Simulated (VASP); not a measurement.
# Si62Sn (a cell with a defect) in VASP: relaxation of the atoms with PBE

Aim: the relaxation of the atoms of Si62Sn (a cell with a defect) with PBE.

Everything below comes from runs of VASP 6.6.1. Logs are shortened: lines on timing, memory, paths and dates and some standing lists are left out, and cuts for length are marked.

## 1. The cell of the first run

The cell holds a defect, 63 atoms: a = 10.860 Å, b = 10.860 Å, c = 10.860 Å, α = 90.00°, β = 90.00°, γ = 90.00°.

## 2. Relaxation of the atoms, PBE, collinear spin

INCAR

```
SYSTEM = Si62Sn
  PREC = Accurate
  ENCUT = 520
  EDIFF = 1E-6
  ISMEAR = 0
  SIGMA = 0.05
  LREAL = Auto
  LASPH = .True.
  NELM = 150
  ALGO = Normal
  ISIF = 2
  LWAVE = .False.
  LCHARG = .False.
  ISPIN = 2
  MAGMOM = 0 0 0 0 0 0 0 0 0 0 0 0 0 0 0 0 0 0 0 0 0 0 0 0 0 0 0 0 0 0 0 0 0 0 0 0 0 0 0 0 0 0 0 0 0 0 0 0 0 0 0 0 0 0 0 0 0 0 0 0 0 0 1
  LORBIT = 11
  GGA = PE
  IBRION = 2
  NSW = 80
  EDIFFG = -0.03
  NELECT = 261.0
  LUSENCCL = .False.
```

KPOINTS

```
Automatic mesh
0
Gamma
  1 1 1
  0 0 0
```

POSCAR

```
Si62Sn
1.0
   10.8600000000      0.0000000000      0.0000000000
    0.0000000000     10.8600000000      0.0000000000
    0.0000000000      0.0000000000     10.8600000000
Si Sn
62 1
Direct
    0.5000000000      0.0000000000      0.0000000000
    0.7500000000      0.2500000000      0.0000000000
    0.8750000000      0.3750000000      0.1250000000
    0.8750000000      0.1250000000      0.3750000000
    0.0000000000      0.0000000000      0.0000000000
    0.1250000000      0.1250000000      0.1250000000
    0.2500000000      0.2500000000      0.0000000000
    0.3750000000      0.3750000000      0.1250000000
    0.5000000000      0.5000000000      0.0000000000
    0.6250000000      0.6250000000      0.1250000000
    0.7500000000      0.7500000000      0.0000000000
    0.8750000000      0.8750000000      0.1250000000
    0.2500000000      0.0000000000      0.2500000000
    0.3750000000      0.1250000000      0.3750000000
    0.5000000000      0.2500000000      0.2500000000
    0.6250000000      0.3750000000      0.3750000000
    0.7500000000      0.5000000000      0.2500000000
    0.8750000000      0.6250000000      0.3750000000
    0.5000000000      0.0000000000      0.5000000000
    0.6250000000      0.1250000000      0.6250000000
    0.7500000000      0.2500000000      0.5000000000
    0.8750000000      0.3750000000      0.6250000000
    0.7500000000      0.0000000000      0.7500000000
    0.8750000000      0.1250000000      0.8750000000
    0.0000000000      0.5000000000      0.0000000000
    0.1250000000      0.6250000000      0.1250000000
    0.2500000000      0.7500000000      0.0000000000
    0.3750000000      0.8750000000      0.1250000000
    0.0000000000      0.2500000000      0.2500000000
    0.1250000000      0.3750000000      0.3750000000
    0.2500000000      0.5000000000      0.2500000000
    0.3750000000      0.6250000000      0.3750000000
    0.5000000000      0.7500000000      0.2500000000
    0.6250000000      0.8750000000      0.3750000000
    0.0000000000      0.0000000000      0.5000000000
    0.1250000000      0.1250000000      0.6250000000
    0.2500000000      0.2500000000      0.5000000000
    0.3750000000      0.3750000000      0.6250000000
    0.5000000000      0.5000000000      0.5000000000
    0.6250000000      0.6250000000      0.6250000000
    0.7500000000      0.7500000000      0.5000000000
    0.8750000000      0.8750000000      0.6250000000
    0.2500000000      0.0000000000      0.7500000000
    0.3750000000      0.1250000000      0.8750000000
    0.5000000000      0.2500000000      0.7500000000
    0.6250000000      0.3750000000      0.8750000000
    0.7500000000      0.5000000000      0.7500000000
    0.8750000000      0.6250000000      0.8750000000
    0.0000000000      0.7500000000      0.2500000000
    0.1250000000      0.8750000000      0.3750000000
    0.0000000000      0.5000000000      0.5000000000
    0.1250000000      0.6250000000      0.6250000000
    0.2500000000      0.7500000000      0.5000000000
    0.3750000000      0.8750000000      0.6250000000
    0.0000000000      0.2500000000      0.7500000000
    0.1250000000      0.3750000000      0.8750000000
    0.2500000000      0.5000000000      0.7500000000
    0.3750000000      0.6250000000      0.8750000000
    0.5000000000      0.7500000000      0.7500000000
    0.6250000000      0.8750000000      0.8750000000
    0.0000000000      0.7500000000      0.7500000000
    0.1250000000      0.8750000000      0.8750000000
    0.7500000000      0.0000000000      0.2500000000
```

Potentials or basis: VASP PAW PBE potentials, release 64 (Si, Sn_d).

Run with:

```sh
cat potpaw_PBE.64/Si/POTCAR potpaw_PBE.64/Sn_d/POTCAR > POTCAR
mpirun -np 1 vasp_gam > vasp.out
```

OUTCAR:

```text
SYSTEM = Si62Sn
   PREC = Accurate
   ENCUT = 520
   EDIFF = 1E-6
   ISMEAR = 0
   LREAL = Auto
   LASPH = .True.
   NELM = 150
   ISIF = 2
   ISPIN = 2
   LORBIT = 11
   GGA = PE
   IBRION = 2
   NSW = 80
   EDIFFG = -0.03
   NELECT = 261.0

 ion  position               nearest neighbor table
   1  0.500  0.000  0.000-  28 2.35  44 2.35  60 2.35
   2  0.750  0.250  0.000-   3 2.35  24 2.35  46 2.35
   3  0.875  0.375  0.125-   2 2.35  17 2.35  25 2.35  29 2.35
   4  0.875  0.125  0.375-  21 2.35  29 2.35  35 2.35  63 2.35
   5  0.000  0.000  0.000-   6 2.35  12 2.35  24 2.35  62 2.35
   6  0.125  0.125  0.125-   5 2.35   7 2.35  13 2.35  29 2.35
   7  0.250  0.250  0.000-   6 2.35   8 2.35  44 2.35  56 2.35
   8  0.375  0.375  0.125-   7 2.35   9 2.35  15 2.35  31 2.35
   9  0.500  0.500  0.000-   8 2.35  10 2.35  46 2.35  58 2.35
  10  0.625  0.625  0.125-   9 2.35  11 2.35  17 2.35  33 2.35
  11  0.750  0.750  0.000-  10 2.35  12 2.35  48 2.35  60 2.35
  12  0.875  0.875  0.125-   5 2.35  11 2.35  49 2.35  63 2.35
  13  0.250  0.000  0.250-   6 2.35  14 2.35  28 2.35  50 2.35
  14  0.375  0.125  0.375-  13 2.35  15 2.35  19 2.35  37 2.35
  15  0.500  0.250  0.250-   8 2.35  14 2.35  16 2.35
  16  0.625  0.375  0.375-  15 2.35  17 2.35  21 2.35  39 2.35
  17  0.750  0.500  0.250-   3 2.35  10 2.35  16 2.35  18 2.35
[... 43 lines left out ...]
  61  0.000  0.750  0.750-  42 2.35  48 2.35  52 2.35  62 2.35
  62  0.125  0.875  0.875-   5 2.35  27 2.35  43 2.35  61 2.35
  63  0.750  0.000  0.250-   4 2.35  12 2.35  34 2.35

  LATTYP: Found a simple cubic cell.
 ALAT       =    10.8600000000

  Lattice vectors:

 A1 = (  10.8600000000,   0.0000000000,   0.0000000000)
 A2 = (   0.0000000000,  10.8600000000,   0.0000000000)
 A3 = (   0.0000000000,   0.0000000000,  10.8600000000)

Analysis of symmetry for initial positions (statically):
=====================================================================
 Subroutine PRICEL returns:
 Original cell was already a primitive cell.

 Routine SETGRP: Setting up the symmetry group for a
 simple cubic supercell.

 Subroutine GETGRP returns: Found  6 space group operations
 (whereof  1 operations were pure point group operations)
 out of a pool of 48 trial point group operations.

The static configuration has the point symmetry C_1 .
 The point group associated with its full space group is C_3v.

Analysis of symmetry for dynamics (positions and initial velocities):
=====================================================================
 Subroutine PRICEL returns:
 Original cell was already a primitive cell.

 Routine SETGRP: Setting up the symmetry group for a
 simple cubic supercell.

 Subroutine GETGRP returns: Found  6 space group operations
 (whereof  1 operations were pure point group operations)
 out of a pool of 48 trial point group operations.

The dynamic configuration has the point symmetry C_1 .
 The point group associated with its full space group is C_3v.

Analysis of structural, dynamic, and magnetic symmetry:
=====================================================================
 Subroutine PRICEL returns:
 Original cell was already a primitive cell.

 Routine SETGRP: Setting up the symmetry group for a
 simple cubic supercell.

 Subroutine GETGRP returns: Found  6 space group operations
 (whereof  1 operations were pure point group operations)
 out of a pool of 48 trial point group operations.

The overall configuration has the point symmetry C_1 .
 The point group associated with its full space group is C_3v.

 Subroutine INISYM returns: Found  6 space group operations
 (whereof  1 operations are pure point group operations),
 and found     1 'primitive' translations

----------------------------------------------------------------------------------------

                                     Primitive cell
[... 202 lines left out ...]
   EMIN   =  10.00;   EMAX   =-10.00  energy-range for DOS
   EFERMI =   0.00;   METHOD = LEGACY
   ISMEAR =     0;   SIGMA  =   0.05  broadening in eV -4-tet -1-fermi 0-gaus
   EFERMI_NEDOS =   21; number of points for ismear=-14 and -15
   IALGO  =     38    algorithm
   IMIX   =      4    mixing-type and parameters
     AMIX     =   0.40;   BMIX     =  1.00
     AMIX_MAG =   1.60;   BMIX_MAG =  1.00
  volume/ion in A,a.u.               =      20.33       137.20
  Fermi-wavevector in a.u.,A,eV,Ry     =   0.963367  1.820500 12.627245  0.928076
  Thomas-Fermi vector in A             =   2.092906
   LORBIT       =     11    0 simple, 1 ext, 2 COOP (PROOUT), +10 PAW based schemes
   GGA     = PE    functional components
   LHFCALC =     F    Hartree Fock is set to
   AEXX    =    0.0000 exact exchange contribution
   IVDW    =     0    specifies the selected vdW correction
   LEPSILON=     F    determine dielectric tensor
   LRPA    =     F    only Hartree local field effects (RPA)
 conjugate gradient relaxation of ions
 spin polarized calculation
 Gauss-broadening in eV      SIGMA  =   0.05
  energy-cutoff  :      520.00
  volume of cell :     1280.82
 maximum number of plane-waves:     17229
 NGX is ok and might be reduce to    84

--------------------------------------- Ionic step        1  -------------------------------------------

 number of electron     260.9999956 magnetization       1.0001139

 Free energy of the ion-electron system (eV)
  ---------------------------------------------------
  ext. energy  EPLUGINS =         0.00000000
  ---------------------------------------------------
  free energy    TOTEN  =      -335.97862823 eV

  energy without entropy =     -335.95041862  energy(sigma->0) =     -335.96452343

------------------------ aborting loop because EDIFF is reached ----------------------------------------

  FORCE on cell =-STRESS in cart. coord.  units (eV):
  Direction    XX          YY          ZZ          XY          YZ          ZX
  --------------------------------------------------------------------------------------
  -------------------------------------------------------------------------------------
  Total       15.3374893     15.3374893     15.3374893      3.1755859      3.1755859     -3.1755859
  in kB       19.1855998     19.1855998     19.1855998      3.9723268      3.9723268     -3.9723268
  external PRESSURE =      19.1855998 kB  Pullay stress =       0.0000000 kB
[... 272 lines left out ...]
  FREE ENERGIE OF THE ION-ELECTRON SYSTEM (eV)
  ---------------------------------------------------
  free  energy   TOTEN  =      -336.7457252677 eV

  energy  without entropy=     -336.7085227887  energy(sigma->0) =     -336.72712403

[... ionic steps 4 to 27 ...]

--------------------------------------- Ionic step       28  -------------------------------------------

 number of electron     260.9999987 magnetization       0.9654159

------------------------ aborting loop because EDIFF is reached ----------------------------------------
[... 189 lines left out ...]
--------------------------------------- Ionic step       30  -------------------------------------------

 number of electron     260.9999992 magnetization       0.9650221

 Free energy of the ion-electron system (eV)
  ---------------------------------------------------
  ext. energy  EPLUGINS =         0.00000000
  ---------------------------------------------------
  free energy    TOTEN  =      -337.28616102 eV

  energy without entropy =     -337.25628266  energy(sigma->0) =     -337.27122184

 E-fermi :   6.3053     XC(G=0):  -9.3602

 val. band max:        5.5953623687   @ k =   0.0000   0.0000   0.0000
 cond. band min:       6.3061088435   @ k =   0.0000   0.0000   0.0000
 fundamental gap:      0.7107464748
 Fermi energy:         6.3053339470

 spin component 1

 k-point     1 :       0.0000    0.0000    0.0000
  band No.  band energies     occupation
      1     -15.4353      1.00000
      2     -15.4353      1.00000
      3     -15.4085      1.00000
      4     -15.4085      1.00000
      5     -15.4032      1.00000
      6      -6.1055      1.00000
[... 134 lines left out ...]
    141       6.9618      0.00000
    142       7.0165      0.00000
 Fermi energy:         6.3053339470

 spin component 2

 k-point     1 :       0.0000    0.0000    0.0000
  band No.  band energies     occupation
      1     -15.4311      1.00000
      2     -15.4311      1.00000
      3     -15.4111      1.00000
      4     -15.4111      1.00000
      5     -15.4053      1.00000
      6      -6.0925      1.00000
[... 134 lines left out ...]
    141       6.9749      0.00000
    142       7.0293      0.00000
 [bands above 142 left out]

------------------------ aborting loop because EDIFF is reached ----------------------------------------

  FORCE on cell =-STRESS in cart. coord.  units (eV):
  Direction    XX          YY          ZZ          XY          YZ          ZX
  --------------------------------------------------------------------------------------
  -------------------------------------------------------------------------------------
  Total        5.9476807      5.9476807      5.9476807      4.7561121      4.7561121     -4.7561121
  in kB        7.4399284      7.4399284      7.4399284      5.9494003      5.9494003     -5.9494003
  external PRESSURE =       7.4399284 kB  Pullay stress =       0.0000000 kB
[... 78 lines left out ...]
  FREE ENERGIE OF THE ION-ELECTRON SYSTEM (eV)
  ---------------------------------------------------
  free  energy   TOTEN  =      -337.2861610213 eV

  energy  without entropy=     -337.2562826622  energy(sigma->0) =     -337.27122184

 reached required accuracy - stopping structural energy minimisation

 total charge

# of ion       s       p       d       tot
------------------------------------------
    1        0.764   0.887   0.000   1.651
    2        0.764   0.887   0.000   1.651
    3        0.741   0.956   0.000   1.697
    4        0.763   0.890   0.000   1.653
    5        0.741   0.957   0.000   1.697
    6        0.737   0.959   0.000   1.696
[... 55 lines left out ...]
   62        0.741   0.953   0.000   1.694
   63        1.128   1.064   9.990  12.182
--------------------------------------------------
tot         47.179  59.607   9.990 116.776

 magnetization (x)

# of ion       s       p       d       tot
------------------------------------------
    1        0.007   0.027   0.000   0.033
    2        0.007   0.027   0.000   0.033
    3        0.001   0.004   0.000   0.005
    4        0.006   0.026   0.000   0.032
    5        0.001   0.004   0.000   0.005
    6       -0.000  -0.001   0.000  -0.001
[... 55 lines left out ...]
   62        0.000   0.005   0.000   0.006
   63       -0.004  -0.014   0.017  -0.001
--------------------------------------------------
tot          0.050   0.312   0.017   0.379
```

Run time: 39 min. Hardware: 1 × NVIDIA H100 80GB with 1 thread of AMD EPYC 7R13 (Zen 3), shared host; peak memory 1.9 GiB.

What came out:

```
Free energy                                           : -337.2862 eV
Energy gained by relaxing                             : 20.8 meV/atom
Ionic steps                                           : 30
Largest force after relaxing                          : 0.021 eV/Å
Net moment                                            : 0.97 μB per cell
Site moments                                          : Si +0.03, +0.01, -0.00, +0.00 (each value once); Sn -0.00 μB
Valence electrons inside the program's atomic spheres : Si 1.65, 1.70, 1.67, 1.69, 1.68 (each value once); Sn 12.18
```

Forces on the atoms (eV/Å):
```
Si  -0.002 -0.002 -0.002
Si   0.002  0.002 -0.002
Si   0.002  0.002 -0.006
Si   0.000 -0.003  0.000
Si   0.001  0.001  0.000
Si   0.008 -0.007  0.007
Si  -0.005  0.010 -0.010
Si   0.002 -0.002  0.016
Si  -0.010  0.005 -0.010
Si   0.007 -0.008  0.007
Si  -0.001 -0.001  0.000
Si   0.000  0.000  0.003
Si  -0.002  0.003 -0.003
Si  -0.002  0.006  0.002
Si  -0.002  0.002  0.002
Si  -0.006  0.002  0.002
Si  -0.003  0.002 -0.003
Si   0.003 -0.009  0.003
Si   0.000  0.001  0.001
Si   0.007 -0.007  0.008
Si  -0.001  0.000  0.001
Si  -0.001 -0.006 -0.006
Si  -0.003  0.003 -0.002
Si   0.002  0.006 -0.002
Si  -0.001  0.000 -0.007
Si   0.007 -0.007 -0.013
Si   0.000  0.001 -0.007
Si  -0.002 -0.002 -0.006
Si   0.001  0.000 -0.001
Si  -0.006 -0.006 -0.001
Si  -0.004  0.004  0.006
Si   0.006  0.006 -0.001
Si   0.000 -0.001 -0.001
Si   0.003  0.000  0.000
Si   0.001 -0.008  0.001
Si   0.007  0.013  0.007
Si   0.000  0.007 -0.001
Si   0.002 -0.002  0.004
Si  -0.007  0.000 -0.001
Si  -0.013 -0.007  0.007
Si   0.008 -0.001  0.001
Si   0.003 -0.003  0.009
Si  -0.004 -0.006 -0.004
Si   0.002 -0.016  0.002
Si  -0.010  0.010 -0.005
Si   0.016 -0.002  0.002
Si   0.006  0.004 -0.004
Si  -0.001  0.006  0.006
Si   0.001 -0.001  0.008
Si   0.009 -0.003  0.003
Si   0.001  0.000  0.001
Si   0.005 -0.005  0.005
Si   0.000 -0.001  0.001
Si   0.006  0.001 -0.006
Si  -0.001  0.007  0.000
Si   0.004 -0.002  0.002
Si  -0.004  0.004 -0.004
Si   0.002 -0.004  0.002
Si  -0.007  0.001  0.000
Si  -0.006 -0.002 -0.002
Si   0.001 -0.001  0.000
Si  -0.006  0.001  0.006
Sn  -0.012  0.012 -0.012
```

The path:
```csv
step,energy change (eV),largest force (eV/Å),pressure (GPa)
1,0.0000,2.6107,1.92
2,-0.7409,0.9881,1.63
3,-0.7671,0.7283,1.58
4,-0.8532,0.6220,1.51
5,-0.8667,0.5212,1.48
6,-0.9223,0.4476,1.42
7,-0.9558,0.3236,1.33
8,-1.0154,0.3351,1.25
9,-1.0662,0.3292,1.12
10,-1.0262,0.6132,0.89
11,-1.0745,0.3335,1.04
12,-1.1128,0.3023,0.97
13,-1.1816,0.2242,0.77
14,-1.1852,0.2354,0.71
15,-1.2212,0.1964,0.70
16,-1.2336,0.1819,0.68
17,-1.2567,0.1498,0.69
18,-1.2739,0.1145,0.71
19,-1.2894,0.0791,0.73
20,-1.2898,0.0887,0.74
21,-1.2982,0.0689,0.75
22,-1.2998,0.0720,0.75
23,-1.3041,0.0568,0.75
24,-1.3041,0.0556,0.75
25,-1.3056,0.0368,0.75
26,-1.3058,0.0458,0.76
27,-1.3070,0.0421,0.75
28,-1.3070,0.0357,0.75
29,-1.3071,0.0355,0.75
30,-1.3075,0.0210,0.74
```

Final structure:
```
Si Sn
1.0
    10.86000    0.00000    0.00000
     0.00000   10.86000    0.00000
     0.00000    0.00000   10.86000
Si Sn
62 1
Cartesian
  5.5137 10.7759 0.0837
  8.2291 2.6313 0.0837
  9.5367 4.0811 1.3739
  9.4430 1.4250 4.0130
  0.0308 10.8527 10.8437
  1.3687 1.3466 1.3684
  2.7549 2.6851 0.0299
  4.1511 3.9939 1.3895
  5.4599 5.3901 0.0299
  6.7984 6.7763 1.3684
  8.1523 8.1142 10.8437
  9.4430 9.5620 1.2900
  2.7209 10.8513 2.7237
  4.0639 1.3411 4.1067
  5.5137 2.6313 2.7991
  6.8039 4.0811 4.1067
  8.1537 5.4241 2.7237
  9.4938 6.8078 4.0638
  5.4137 10.8527 5.4608
  6.7984 1.3466 6.7987
  8.1523 2.7313 5.4608
  9.5341 4.0802 6.8066
  8.1537 10.8513 8.1509
  9.5367 1.3411 9.4939
  0.0283 5.4252 10.8519
  1.3552 6.7898 1.3705
  2.7198 8.1167 10.8519
  4.0639 9.4683 1.3739
  0.0308 2.7313 2.7223
  1.3766 4.0802 4.1041
  2.7398 5.4052 2.7245
  4.0648 6.7684 4.1041
  5.4137 8.1142 2.7223
  6.7200 9.5620 4.0130
  10.8032 0.0134 5.3732
  1.3552 1.3445 6.7852
  2.7198 2.7231 5.4583
  4.0958 4.0492 6.8293
  5.4219 5.4252 5.4583
  6.8005 6.7898 6.7852
  8.1316 8.2018 5.3732
  9.4938 9.5112 6.7672
  2.7398 10.8505 8.1698
  4.1511 1.3255 9.5811
  5.4599 2.6851 8.1849
  6.8195 3.9939 9.5811
  8.1545 5.4052 8.1698
  9.5341 6.7684 9.4948
  10.8032 8.2018 2.7016
  1.3372 9.5112 4.0638
  10.8573 5.4509 5.4273
  1.3658 6.7792 6.7958
  2.6941 8.1477 5.4273
  4.0648 9.4709 6.8066
  0.0283 2.7231 8.1498
  1.3993 4.0492 9.5258
  2.7264 5.4186 8.1564
  4.0958 6.7457 9.5258
  5.4219 8.1167 8.1498
  6.8039 9.4683 9.4939
  10.8573 8.1477 8.1241
  1.3766 9.4709 9.4948
  7.4864 0.6586 2.0564
```

Levels at points of the mesh, in eV from the Fermi level:
Spin up:
```csv
k point,band 128,band 129,band 130,band 131,band 132,band 133
"(0.00, 0.00, 0.00)",-0.98,-0.98,-0.72,0.00,0.00,0.20
```
Spin down:
```
           k point  band 127  band 128  band 129  band 130  band 131  band 132  band 133  band 134
(0.00, 0.00, 0.00)     -1.28     -0.94     -0.94     -0.71      0.08      0.08      0.21      0.21
```

Caveat: the k points lie up to 0.58 Å⁻¹ apart; the cell carries a net charge on a neutralising background, which shifts energy and pressure; the cell is charged against a uniform background, so pressure and absolute levels hang on convention; spin-orbit coupling is left out, which moves the levels of the heavy elements.
